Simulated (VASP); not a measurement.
# As in VASP: single point with LDA

Aim: the single point of As with LDA.

Program: VASP 6.6.1. These are calculated values, not measurements. Logs are shortened: lines on timing, memory, paths and dates and some standing lists are left out, and cuts for length are marked.

## (1) The cell of the first run

The cell holds a slab with vacuum, 2 atoms: a = 3.539 Å, b = 3.539 Å, c = 22.280 Å, α = 90.00°, β = 90.00°, γ = 120.00°.

## (2) Single point, LDA

Input file INCAR:

```
PREC = Accurate
ENCUT = 400
EDIFF = 1E-6
ISMEAR = 0
SIGMA = 0.04
LREAL = False
LASPH = True
NELM = 120
ALGO = Normal
ISIF = 2
LWAVE = False
LCHARG = False
LDIPOL = True
IDIPOL = 3
DIPOL = 0.5 0.5 0.631
NBANDS = 12
GGA_COMPAT = False
NELMDL = -8
```

Input file KPOINTS:

```
regular mesh
0
Gamma
  12 12 1
```

Input file POSCAR:

```
As
1.0
    3.5388931114      0.0000000000      0.0000000000
   -1.7694465557      3.0647713358      0.0000000000
    0.0000000000      0.0000000000     22.2800000000
As
2
Direct
    0.0000000000      0.0000000000      0.5999953807
    0.6666666667      0.3333333333      0.6617750521
```

Potentials or basis: VASP PAW LDA potentials, release 64 (As).

Started as:

```bash
cat potpaw_LDA.64/As/POTCAR > POTCAR
mpirun -np 1 vasp_std > vasp.out
```

OUTCAR:

```text
PREC = Accurate
   ENCUT = 400
   EDIFF = 1E-6
   ISMEAR = 0
   LREAL = False
   LASPH = True
   NELM = 120
   ISIF = 2
   NELMDL = -8

 ion  position               nearest neighbor table
   1  0.000  0.000  0.600-   2 2.46   2 2.46   2 2.46
   2  0.667  0.333  0.662-   1 2.46   1 2.46   1 2.46

  LATTYP: Found a hexagonal cell.
 ALAT       =     3.5388931114
 C/A-ratio  =     6.2957538695

  Lattice vectors:

 A1 = (   3.5388931114,   0.0000000000,   0.0000000000)
 A2 = (  -1.7694465557,   3.0647713358,   0.0000000000)
 A3 = (   0.0000000000,   0.0000000000,  22.2800000000)

Analysis of symmetry for initial positions (statically):
=====================================================================
 Subroutine PRICEL returns:
 Original cell was already a primitive cell.

 Routine SETGRP: Setting up the symmetry group for a
 hexagonal supercell.

 Subroutine GETGRP returns: Found 12 space group operations
 (whereof  6 operations were pure point group operations)
 out of a pool of 24 trial point group operations.

The static configuration has the point symmetry C_3v.
 The point group associated with its full space group is D_3d.

Analysis of symmetry for dynamics (positions and initial velocities):
=====================================================================
 Subroutine PRICEL returns:
 Original cell was already a primitive cell.

 Routine SETGRP: Setting up the symmetry group for a
 hexagonal supercell.

 Subroutine GETGRP returns: Found 12 space group operations
 (whereof  6 operations were pure point group operations)
 out of a pool of 24 trial point group operations.

The dynamic configuration has the point symmetry C_3v.
 The point group associated with its full space group is D_3d.

 Subroutine INISYM returns: Found 12 space group operations
 (whereof  6 operations are pure point group operations),
 and found     1 'primitive' translations

----------------------------------------------------------------------------------------

                                     Primitive cell

  volume of cell :     241.6466

  direct lattice vectors                    reciprocal lattice vectors
     3.538893111  0.000000000  0.000000000     0.282574231  0.163144308  0.000000000
    -1.769446556  3.064771336  0.000000000     0.000000000  0.326288617  0.000000000
     0.000000000  0.000000000 22.280000000     0.000000000  0.000000000  0.044883303

  length of vectors
     3.538893111  3.538893111 22.280000000     0.326288617  0.326288617  0.044883303

  position of ions in fractional coordinates (direct lattice)
     0.000000000  0.000000000  0.599995381
     0.666666667  0.333333333  0.661775052

  ion indices of the primitive-cell ions
   primitive index   ion index
                 1           1
                 2           2

----------------------------------------------------------------------------------------

 KPOINTS: regular mesh

Automatic generation of k-mesh.
 Grid dimensions read from file:
 generate k-points for:   12   12    1

 Generating k-lattice:

  Cartesian coordinates                     Fractional coordinates (reciprocal lattice)
     0.023547853  0.013595359  0.000000000     0.083333333  0.000000000  0.000000000
     0.000000000  0.027190718  0.000000000     0.000000000  0.083333333  0.000000000
     0.000000000  0.000000000  0.044883303     0.000000000  0.000000000  1.000000000

  Length of vectors
     0.027190718  0.027190718  0.044883303

  Shift w.r.t. Gamma in fractional coordinates (k-lattice)
     0.000000000  0.000000000  0.000000000

 Subroutine IBZKPT returns following result:
 ===========================================

 Found     19 irreducible k-points:

 Following reciprocal coordinates:
            Coordinates               Weight
  0.000000  0.000000  0.000000      1.000000
  0.083333  0.000000  0.000000      6.000000
  0.166667  0.000000  0.000000      6.000000
  0.250000 -0.000000  0.000000      6.000000
  0.333333 -0.000000  0.000000      6.000000
  0.416667  0.000000  0.000000      6.000000
[... 11 lines left out ...]
  0.333333  0.250000  0.000000     12.000000
  0.333333  0.333333  0.000000      2.000000
   k-points           NKPTS =     19   k-points in BZ     NKDIM =     19   number of bands    NBANDS=     12
   number of dos      NEDOS =    301   number of ions     NIONS =      2
   total plane-waves  NPLWV =  86400
   dimension x,y,z NGX =    24 NGY =   24 NGZ =  150
   dimension x,y,z NGXF=    48 NGYF=   48 NGZF=  300
   ions per type =               2
   NGX,Y,Z   is equivalent  to a cutoff of  11.27, 11.27, 11.19 a.u.
   NGXF,Y,Z  is equivalent  to a cutoff of  22.55, 22.55, 22.39 a.u.
 SYSTEM =  unknown system
   PREC   = accura    normal or accurate (medium, high low for compatibility)
   ISTART =      0    job   : 0-new  1-cont  2-samecut
   ICHARG =      2    charge: 1-file 2-atom 10-const
   ISPIN  =      1    spin polarized calculation?
   LNONCOLLINEAR =      F non collinear calculations
   LSORBIT =      F    spin-orbit coupling
   LASPH  =      T    aspherical Exc in radial PAW
   ENCUT  =  400.0 eV  29.40 Ry    5.42 a.u.   5.77  5.77 36.33*2*pi/ulx,y,z
   NELM   =    120;   NELMIN=  2; NELMDL= -8     # of ELM steps
   EDIFF  = 0.1E-05   stopping-criterion for ELM
   LREAL  =      F    real-space projection
   EDIFFG = 0.1E-04   stopping-criterion for IOM
   NSW    =      0    number of steps for IOM
   IBRION =     -1    ionic relax: 0-MD 1-quasi-New 2-CG
   NFREE  =      0    steps in history (QN), initial steepest desc. (CG)
   ISIF   =      2    stress and relaxation
   ISYM   =      2    0-nonsym 1-usesym 2-fastsym
   POTIM  = 0.5000    time-step for ionic-motion
   TEBEG  =    0.0;   TEEND  =   0.0 temperature during run
   PSTRESS=    0.0 pullay stress
   NELECT =      10.0000    total number of electrons
   NUPDOWN=      -1.0000    fix difference up-down
   EMIN   =  10.00;   EMAX   =-10.00  energy-range for DOS
   EFERMI =   0.00;   METHOD = LEGACY
   ISMEAR =     0;   SIGMA  =   0.04  broadening in eV -4-tet -1-fermi 0-gaus
   EFERMI_NEDOS =   21; number of points for ismear=-14 and -15
   IALGO  =     38    algorithm
   IMIX   =      4    mixing-type and parameters
     AMIX     =   0.40;   BMIX     =  1.00
     AMIX_MAG =   1.60;   BMIX_MAG =  1.00
  volume/ion in A,a.u.               =     120.82       815.36
  Fermi-wavevector in a.u.,A,eV,Ry     =   0.566258  1.070073  4.362687  0.320648
  Thomas-Fermi vector in A             =   1.604579
   LORBIT       =      0    0 simple, 1 ext, 2 COOP (PROOUT), +10 PAW based schemes
   GGA     = CA    functional components
   LHFCALC =     F    Hartree Fock is set to
   AEXX    =    0.0000 exact exchange contribution
   IVDW    =     0    specifies the selected vdW correction
   LEPSILON=     F    determine dielectric tensor
   LRPA    =     F    only Hartree local field effects (RPA)
 non-spin polarized calculation
 Gauss-broadening in eV      SIGMA  =   0.04
  energy-cutoff  :      400.00
  volume of cell :      241.65
 maximum number of plane-waves:      4418
 NGX is ok and might be reduce to    24

 dipolmoment           0.000000      0.000000     -0.000000 electrons x Angstroem

 number of electron      10.0000002 magnetization

 dipolmoment           0.000000      0.000000      0.000000 electrons x Angstroem

 Free energy of the ion-electron system (eV)
  ---------------------------------------------------
  ext. energy  EPLUGINS =         0.00000000
  ---------------------------------------------------
  free energy    TOTEN  =       -10.45916244 eV

  energy without entropy =      -10.45916244  energy(sigma->0) =      -10.45916244

 E-fermi :  -3.5642     XC(G=0):  -2.4360

 val. band max:       -3.7875645410   @ k =   0.0000   0.0000   0.0000
 cond. band min:      -2.2844172595   @ k =   0.3333  -0.0000   0.0000
 fundamental gap:      1.5031472815
 Fermi energy:        -3.5642459183

 k-point     1 :       0.0000    0.0000    0.0000
  band No.  band energies     occupation
      1     -17.6977      2.00000
      2     -11.0632      2.00000
      3      -4.4697      2.00000
      4      -3.7876      2.00000
      5      -3.7876      2.00000
      6      -1.7475      0.00000
      7      -0.2013      0.00000
      8      -0.2013      0.00000
      9       1.1860      0.00000
     10       1.5133      0.00000
     11       2.1086      0.00000
     12       2.5192      0.00000

 k-point     2 :       0.0833    0.0000    0.0000
  band No.  band energies     occupation
      1     -17.6004      2.00000
      2     -11.0398      2.00000
      3      -4.7440      2.00000
      4      -4.4152      2.00000
      5      -4.0109      2.00000
      6      -1.1197      0.00000
      7      -0.3032      0.00000
      8       0.0288      0.00000
      9       1.3279      0.00000
     10       1.6244      0.00000
     11       2.2166      0.00000
     12       2.6336      0.00000

 k-point     3 :       0.1667    0.0000    0.0000
  band No.  band energies     occupation
      1     -17.3112      2.00000
      2     -11.0199      2.00000
      3      -6.1629      2.00000
      4      -4.5019      2.00000
      5      -4.2875      2.00000
      6      -1.5309      0.00000
      7       0.4387      0.00000
      8       0.4756      0.00000
      9       1.6687      0.00000
     10       1.9706      0.00000
     11       2.5318      0.00000
     12       2.9584      0.00000
[... 211 lines left out ...]
 k-point    18 :       0.3333    0.2500    0.0000
  band No.  band energies     occupation
      1     -14.5952      2.00000
      2     -13.2985      2.00000
      3      -8.2212      2.00000
      4      -6.3778      2.00000
      5      -5.4009      2.00000
      6      -1.6625      0.00000
      7       0.3163      0.00000
      8       0.9847      0.00000
      9       3.9640      0.00000
     10       4.5734      0.00000
     11       4.9801      0.00000
     12       5.4833      0.00000

 k-point    19 :       0.3333    0.3333    0.0000
  band No.  band energies     occupation
      1     -13.9279      2.00000
      2     -13.9279      2.00000
      3      -8.4759      2.00000
      4      -5.8618      2.00000
      5      -5.8618      2.00000
      6      -1.9337      0.00000
      7       0.8429      0.00000
      8       0.8429      0.00000
      9       4.2425      0.00000
     10       5.2502      0.00000
     11       5.2502      0.00000
     12       6.0335      0.00000

------------------------ aborting loop because EDIFF is reached ----------------------------------------

 vacuum level on the upper side and lower side of the slab       (xc-potential included)        -0.011        -0.011

  FORCE on cell =-STRESS in cart. coord.  units (eV):
  Direction    XX          YY          ZZ          XY          YZ          ZX
  --------------------------------------------------------------------------------------
  -------------------------------------------------------------------------------------
  Total       -0.2338149     -0.2338149      0.1302035      0.0000000      0.0000000      0.0000000
  in kB       -1.5502509     -1.5502509      0.8632817      0.0000000      0.0000000      0.0000000
  external PRESSURE =      -0.7457401 kB  Pullay stress =       0.0000000 kB

 VOLUME and BASIS-vectors are now :
 -----------------------------------------------------------------------------
  energy-cutoff  :      400.00
  volume of cell :      241.65
      direct lattice vectors                 reciprocal lattice vectors
     3.538893111  0.000000000  0.000000000     0.282574231  0.163144308  0.000000000
    -1.769446556  3.064771336  0.000000000     0.000000000  0.326288617  0.000000000
     0.000000000  0.000000000 22.280000000     0.000000000  0.000000000  0.044883303

 POSITION                                       TOTAL-FORCE (eV/Angst)
 -----------------------------------------------------------------------------------
      0.00000      0.00000     13.36790         0.000000     -0.000000     -0.099857
      1.76945      1.02159     14.74435        -0.000000      0.000000      0.099857
 -----------------------------------------------------------------------------------
    total drift:                               -0.000000      0.000000      0.000010

  FREE ENERGIE OF THE ION-ELECTRON SYSTEM (eV)
  ---------------------------------------------------
  free  energy   TOTEN  =       -10.4591624373 eV

  energy  without entropy=      -10.4591624373  energy(sigma->0) =      -10.45916244

 vacuum level on the upper side and lower side of the slab         1.783         1.784
```

Wall time 35 s (1 thread of Intel Xeon 8481C, shared host); peak memory 0.22 GiB.

Results:

```yaml
Free_energy: -10.4592 eV
Largest_force: 0.100 eV/Å
Band_gap_on_the_k_mesh: 1.50 eV (least direct gap 2.04 eV)
```

Forces on the atoms (eV/Å):
```
As   0.000  0.000 -0.100
As   0.000  0.000  0.100
```
